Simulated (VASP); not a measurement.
Runs of VASP 6.6.1 on Sr4Er. The structure is that of space group R-3m (No. 166), or close to it. The cells are those of the table. The cell was generated, and may not be a known phase.

| task | cell | k mesh | gap on the mesh (eV) | pressure (GPa) | relaxed volume (Å³/atom) |
| --- | --- | --- | --- | --- | --- |
| relaxation of cell and atoms | relaxed from a = 6.561 Å, angles 85.8°, 5 atoms | 6 × 6 × 6 | none | 0.0 | 56.87 |
| single point | a = 6.586 Å, angles 85.8°, 5 atoms | 6 × 6 × 6 | none | 0.0 | - |
| relaxation of cell and atoms | relaxed from a = 5.459 Å, angles 70.8°, 5 atoms | 3 × 3 × 3 | none | -0.1 | (a) |
| single point | a = 6.561 Å, angles 85.8°, 5 atoms | 3 × 3 × 3 | none | 0.0 | - |
| single point | a = 5.459 Å, angles 70.8°, 5 atoms | 3 × 3 × 3 | none | 22.9 | - |

Alike in all rows: level PBE; potentials or basis VASP PAW PBE potentials, release 64 (Sr_sv, Er_3), 4f in core; no spin polarisation; cutoff (eV) 500; smearing gaussian 0.1 eV.

Problem. Estimate the missing entries.

Solution. (a) 56.25.

Caveats: some runs use coarse meshes; spin-orbit coupling is left out, which moves the levels of the heavy elements; the 4f electrons are frozen in the core, so they carry no moment and show no levels; the volume moved by over 15 % at a fixed basis, so the end points are rough (at least some runs).

A k mesh can miss the band edges, and the runs leave out spin-orbit coupling on Er, Sr.

A gap of «none» marks levels without a gap at the run's occupations.

Wall times with 5 atoms in the input: PBE single point (3 runs), 15 s to 1.8 min each; PBE cell relaxation (2 runs), 2.5 to 4.3 min each. They ran on one MPI rank of Intel Xeon 6975P-C (Granite Rapids). Launch command: `mpirun -np 1 vasp_std > vasp.out`. Each time covers all that its run computed. The hosts were shared, so the times are rough.
